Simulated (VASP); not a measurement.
## AlN: single point with r2SCAN

The system is AlN, a slab with vacuum.

```xyz
2
Lattice="3.0600 0.0000 0.0000 -1.5300 2.6500 0.0000 0.0000 0.0000 28.0000" Properties=species:S:1:pos:R:3 pbc="T T T"
Al    0.0000    1.7667   14.5000
N     1.5300    0.8833   13.5000
```

- Program: VASP 6.6.1
- Task: single point
- Functional: r2SCAN
- Potentials or basis: VASP PAW PBE potentials, release 64 (Al, N)
- Cutoff: 580 eV
- k mesh: 9 × 9 × 1
- Occupations: gaussian, width 0.02 eV
- Spin: no spin polarisation

```json
{
 "Largest force": "6.284 eV/Å",
 "Band gap on the k mesh": "zero (bands 4 and 5 overlap by 0.12 eV)"
}
```

Forces in eV/Å, atoms in the order of the input:
```
Al   0.000  0.000 -6.284
N    0.000  0.000  6.284
```

Levels at points of the mesh, in eV from the Fermi level:
```csv
k point,band 1,band 2,band 3,band 4,band 5,band 6,band 7,band 8,band 9
"(0.00, 0.00, 0.00)",-14.76,-5.27,-0.23,0.12,0.12,2.96,3.60,4.57,5.78
```

It took 4.3 min on 1 thread of Intel Xeon 8481C, with other jobs on the host, peak memory 0.41 GiB.

Caveat: the PAW data sets were made with another functional, which shifts forces and pressure a little.
